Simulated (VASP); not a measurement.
# Si2WC3 (P-6m2) in VASP: relaxation of cell and atoms with PBE

Aim: the relaxation of cell and atoms of Si2WC3 with PBE.

Program: VASP 6.6.1. These are calculated values, not measurements. Logs are shortened: lines on timing, memory, paths and dates and some standing lists are left out, and cuts for length are marked.

## Step 1: The cell of the first run

Symmetry: P-6m2, No. 187, hexagonal system. The conventional cell has a = 3.117 Å, b = 3.117 Å, c = 8.790 Å, α = 90.00°, β = 90.00°, γ = 120.00°. Within 2.6 Å of Si (site symmetry 3m) lie 4 C at 1.94 to 2.10 Å and 1 Si at 2.14 Å. Within 3.2 Å of W (site symmetry -6m2) lie 6 C at 2.27 Å and 6 W at 3.12 Å. Within 2.6 Å of C (site symmetry 3m) lie 1 Si at 1.94 Å and 3 W at 2.27 Å. Within 2.8 Å of C (site symmetry -6m2) lie 6 Si at 2.10 Å.

## Step 2: Relaxation of cell and atoms, PBE

The input, INCAR:

```
SYSTEM = Si2WC3
  PREC = Accurate
  ENCUT = 600
  EDIFF = 1E-7
  ISMEAR = 0
  SIGMA = 0.2
  LREAL = .False.
  LASPH = .True.
  NELM = 120
  ALGO = Normal
  ISIF = 3
  LWAVE = .False.
  LCHARG = .False.
  GGA = PE
  IBRION = 2
  NSW = 36
  EDIFFG = -0.08
  GGA_COMPAT = .False.
  NELMIN = 4
```

The input, KPOINTS:

```
regular mesh
0
Gamma
  6 6 2
  0 0 0
```

The input, POSCAR:

```
Si2WC3
1.0
    3.1174179200      0.0000000000      0.0000000000
   -1.5587089600      2.6997631100      0.0000000000
    0.0000000000      0.0000000000      8.7900964400
Si W C
2 1 3
Direct
    0.3333333300      0.6666666700      0.3780000000
    0.3333333300      0.6666666700      0.6220000000
    0.0000000000      0.0000000000      0.0000000000
    0.3333333300      0.6666666700      0.1570000000
    0.3333333300      0.6666666700      0.8430000000
    0.0000000000      0.0000000000      0.5000000000
```

Potentials or basis: VASP PAW PBE potentials, release 64 (Si, W_sv, C).

Started as:

```
$ cat potpaw_PBE.64/Si/POTCAR potpaw_PBE.64/W_sv/POTCAR potpaw_PBE.64/C/POTCAR > POTCAR
$ mpirun -np 1 vasp_std > vasp.out
```

OUTCAR:

```text
SYSTEM = Si2WC3
   PREC = Accurate
   ENCUT = 600
   EDIFF = 1E-7
   ISMEAR = 0
   LREAL = .False.
   LASPH = .True.
   NELM = 120
   ISIF = 3
   GGA = PE
   IBRION = 2
   NSW = 36
   EDIFFG = -0.08
   NELMIN = 4

 ion  position               nearest neighbor table
   1  0.333  0.667  0.378-   4 1.94   6 2.10   6 2.10   6 2.10   2 2.14
   2  0.333  0.667  0.622-   5 1.94   6 2.10   6 2.10   6 2.10   1 2.14
   3  0.000  0.000  0.000-   4 2.27   5 2.27   4 2.27   5 2.27   4 2.27   5 2.27
   4  0.333  0.667  0.157-   1 1.94   3 2.27   3 2.27   3 2.27
   5  0.333  0.667  0.843-   2 1.94   3 2.27   3 2.27   3 2.27
   6  0.000  0.000  0.500-   1 2.10   2 2.10   1 2.10   2 2.10   1 2.10   2 2.10

  LATTYP: Found a hexagonal cell.
 ALAT       =     3.1174179200
 C/A-ratio  =     2.8196721343

  Lattice vectors:

 A1 = (   3.1174179200,   0.0000000000,   0.0000000000)
 A2 = (  -1.5587089600,   2.6997631100,   0.0000000000)
 A3 = (   0.0000000000,   0.0000000000,   8.7900964400)

Analysis of symmetry for initial positions (statically):
=====================================================================
 Subroutine PRICEL returns:
 Original cell was already a primitive cell.

 Routine SETGRP: Setting up the symmetry group for a
 hexagonal supercell.

 Subroutine GETGRP returns: Found 12 space group operations
 (whereof 12 operations were pure point group operations)
 out of a pool of 24 trial point group operations.

The static configuration has the point symmetry D_3h.

Analysis of symmetry for dynamics (positions and initial velocities):
=====================================================================
 Subroutine PRICEL returns:
 Original cell was already a primitive cell.

 Routine SETGRP: Setting up the symmetry group for a
 hexagonal supercell.

 Subroutine GETGRP returns: Found 12 space group operations
 (whereof 12 operations were pure point group operations)
 out of a pool of 24 trial point group operations.

The dynamic configuration has the point symmetry D_3h.

 Subroutine INISYM returns: Found 12 space group operations
 (whereof 12 operations are pure point group operations),
 and found     1 'primitive' translations

----------------------------------------------------------------------------------------

                                     Primitive cell

  volume of cell :      73.9800

  direct lattice vectors                    reciprocal lattice vectors
     3.117417920  0.000000000  0.000000000     0.320778293  0.185201434  0.000000000
    -1.558708960  2.699763110  0.000000000     0.000000000  0.370402868  0.000000000
[... 103 lines left out ...]
  volume/ion in A,a.u.               =      12.33        83.21
  Fermi-wavevector in a.u.,A,eV,Ry     =   1.263367  2.387418 21.716223  1.596097
  Thomas-Fermi vector in A             =   2.396728
   LORBIT       =      0    0 simple, 1 ext, 2 COOP (PROOUT), +10 PAW based schemes
   GGA     = PE    functional components
   LHFCALC =     F    Hartree Fock is set to
   AEXX    =    0.0000 exact exchange contribution
   IVDW    =     0    specifies the selected vdW correction
   LEPSILON=     F    determine dielectric tensor
   LRPA    =     F    only Hartree local field effects (RPA)
 conjugate gradient relaxation of ions
 non-spin polarized calculation
 Gauss-broadening in eV      SIGMA  =   0.20
  energy-cutoff  :      600.00
  volume of cell :       73.98
 maximum number of plane-waves:      2507
 NGX is ok and might be reduce to    28

--------------------------------------- Ionic step        1  -------------------------------------------

 number of electron      33.9999999 magnetization

 Free energy of the ion-electron system (eV)
  ---------------------------------------------------
  ext. energy  EPLUGINS =         0.00000000
  ---------------------------------------------------
  free energy    TOTEN  =       -45.76854885 eV

  energy without entropy =      -45.70351002  energy(sigma->0) =      -45.73602943

------------------------ aborting loop because EDIFF is reached ----------------------------------------

  FORCE on cell =-STRESS in cart. coord.  units (eV):
  Direction    XX          YY          ZZ          XY          YZ          ZX
  --------------------------------------------------------------------------------------
  -------------------------------------------------------------------------------------
  Total       -8.1761735     -8.1761735    -11.9898202      0.0000000      0.0000000      0.0000000
  in kB     -177.0705582   -177.0705578   -259.6623165      0.0000000      0.0000000      0.0000000
  external PRESSURE =    -204.6011442 kB  Pullay stress =       0.0000000 kB
[... 27 lines left out ...]
--------------------------------------- Ionic step        2  -------------------------------------------

 number of electron      34.0000000 magnetization

 E-fermi :  10.7719     XC(G=0): -12.5419

 val. band max:       10.7699735553   @ k =   0.0000   0.0000   0.0000
 cond. band min:      10.7938660253   @ k =   0.1667   0.0000   0.0000
 fundamental gap:      0.0238924700
 Fermi energy:        10.7718636750

 k-point     1 :       0.0000    0.0000    0.0000
  band No.  band energies     occupation
      1     -62.8146      2.00000
      2     -27.2202      2.00000
      3     -26.7765      2.00000
      4     -26.7765      2.00000
      5      -6.7807      2.00000
      6      -3.4181      2.00000
[... 398 lines left out ...]
  FREE ENERGIE OF THE ION-ELECTRON SYSTEM (eV)
  ---------------------------------------------------
  free  energy   TOTEN  =       -47.3517297868 eV

  energy  without entropy=      -47.2995785596  energy(sigma->0) =      -47.32565417

[... ionic steps 4 to 9 ...]

--------------------------------------- Ionic step       10  -------------------------------------------

 number of electron      34.0000000 magnetization

------------------------ aborting loop because EDIFF is reached ----------------------------------------
[... 75 lines left out ...]
--------------------------------------- Ionic step       12  -------------------------------------------

 number of electron      34.0000000 magnetization

 Free energy of the ion-electron system (eV)
  ---------------------------------------------------
  ext. energy  EPLUGINS =         0.00000000
  ---------------------------------------------------
  free energy    TOTEN  =       -47.49402864 eV

  energy without entropy =      -47.46073213  energy(sigma->0) =      -47.47738038

 E-fermi :   9.2771     XC(G=0): -11.9922

 val. band max:        9.2330112210   @ k =   0.3333   0.1667   0.0000
 cond. band min:       9.4309127738   @ k =   0.1667   0.0000   0.5000
 fundamental gap:      0.1979015528
 Fermi energy:         9.2770631498

 k-point     1 :       0.0000    0.0000    0.0000
  band No.  band energies     occupation
      1     -64.3703      2.00000
      2     -28.6244      2.00000
      3     -28.3721      2.00000
      4     -28.3721      2.00000
      5      -7.8166      2.00000
      6      -4.0759      2.00000
[... 358 lines left out ...]
  FREE ENERGIE OF THE ION-ELECTRON SYSTEM (eV)
  ---------------------------------------------------
  free  energy   TOTEN  =       -47.4940286393 eV

  energy  without entropy=      -47.4607321253  energy(sigma->0) =      -47.47738038

 reached required accuracy - stopping structural energy minimisation
```

OSZICAR:

```text
N       E                     dE             d eps       ncg     rms          rms(c)
DAV:   1     0.227376465972E+03    0.22738E+03   -0.17672E+04   588   0.174E+03
DAV:   2    -0.366364992323E+02   -0.26401E+03   -0.25733E+03   713   0.399E+02
DAV:   3    -0.514684489030E+02   -0.14832E+02   -0.14333E+02   782   0.803E+01
[... 132 lines left out ...]
DAV:   4    -0.474940347969E+02    0.52414E-04   -0.17290E-04   671   0.913E-02    0.284E-02
DAV:   5    -0.474940294478E+02    0.53491E-05   -0.23965E-05   768   0.316E-02    0.160E-02
DAV:   6    -0.474940287505E+02    0.69733E-06   -0.30891E-06   733   0.123E-02    0.396E-03
DAV:   7    -0.474940286406E+02    0.10985E-06   -0.36828E-07   650   0.444E-03    0.130E-03
DAV:   8    -0.474940286393E+02    0.13292E-08   -0.25857E-08   329   0.132E-03
  12 F= -.47494029E+02 E0= -.47477380E+02  d E =-.135159E-02
```

CONTCAR:

```text
Si2WC3
   1.00000000000000
     3.0059453904288755    0.0000000000000000    0.0000000000000000
    -1.5029726952144378    2.6032250678857705   -0.0000000000000000
     0.0000000000000000    0.0000000000000000    8.3902119863124032
  Si              W               C
     2     1     3
Direct
     0.3333333300000021    0.6666666699999979    0.3582571740904102
     0.3333333300000021    0.6666666699999979    0.6417428259095896
     0.0000000000000000    0.0000000000000000    0.0000000000000000
     0.3333333300000021    0.6666666699999979    0.1482659451427052
     0.3333333300000021    0.6666666699999979    0.8517340548572948
     0.0000000000000000    0.0000000000000000    0.5000000000000000

  0.00000000E+00  0.00000000E+00  0.00000000E+00
  0.00000000E+00  0.00000000E+00  0.00000000E+00
  0.00000000E+00  0.00000000E+00  0.00000000E+00
  0.00000000E+00  0.00000000E+00  0.00000000E+00
  0.00000000E+00  0.00000000E+00  0.00000000E+00
  0.00000000E+00  0.00000000E+00  0.00000000E+00
```

Wall time 11 min (1 thread of Intel Xeon (Emerald Rapids), shared host); peak memory 0.24 GiB.

What came out:

```
Free energy                           : -47.4940 eV
Relaxed volume                        : 10.94 Å³/atom
Relaxed cell                          : a = 3.006 Å, b = 3.006 Å, c = 8.390 Å, α = 90.00°, β = 90.00°, γ = 120.00°
Space group after relaxing (to 0.1 Å) : P-6m2 (No. 187)
Energy gained by relaxing             : 287.6 meV/atom
Ionic steps                           : 12
Pressure after relaxing               : -0.1 GPa
Largest force after relaxing          : 0.057 eV/Å
Band gap on the k mesh                : zero (bands 17 and 18 overlap by 0.93 eV)
```

Forces on the atoms (eV/Å):
```
Si   0.000  0.000 -0.006
Si   0.000  0.000  0.006
W    0.000  0.000  0.000
C    0.000  0.000 -0.057
C    0.000  0.000  0.057
C    0.000  0.000  0.000
```

Step by step:
```
step  energy change (eV)  largest force (eV/Å)  pressure (GPa)  volume (Å³)
   1              0.0000                5.4654          -20.46        73.98
   2              0.1360                9.3325           43.11        58.35
   3             -1.5832                1.4471            0.91        65.15
   4             -1.5893                1.5667            2.31        64.80
   5             -1.5896                1.6311            3.05        64.63
   6             -1.6524                0.6579            1.05        65.09
   7             -1.7129                0.2118            1.42        64.91
   8             -1.7129                0.2379            1.43        64.90
   9             -1.7241                0.2218           -0.46        65.68
  10             -1.7241                0.2228           -0.47        65.68
  11             -1.7243                0.2037            0.22        65.63
  12             -1.7255                0.0567           -0.12        65.65
```

Final structure:
```yaml
crystal:
  lattice:
    - [3.00595, 0.00000, 0.00000]
    - [-1.50297, 2.60323, 0.00000]
    - [0.00000, 0.00000, 8.39021]
  atoms:
    - { symbol: Si, position: [0.33333, 0.66667, 0.35826] }
    - { symbol: Si, position: [0.33333, 0.66667, 0.64174] }
    - { symbol: W, position: [0.00000, 0.00000, 0.00000] }
    - { symbol: C, position: [0.33333, 0.66667, 0.14827] }
    - { symbol: C, position: [0.33333, 0.66667, 0.85173] }
    - { symbol: C, position: [0.00000, 0.00000, 0.50000] }
```

Caveat: the k points lie up to 0.40 Å⁻¹ apart in the final cell, too coarse for converged energies and pressures of a metal; spin-orbit coupling is left out, which moves the levels of the heavy elements; the relaxation stopped at a loose force limit of 0.08 eV/Å, so its end isn't a converged minimum.

The gap in the log of VASP goes by the Fermi energy; the results here count the filled bands.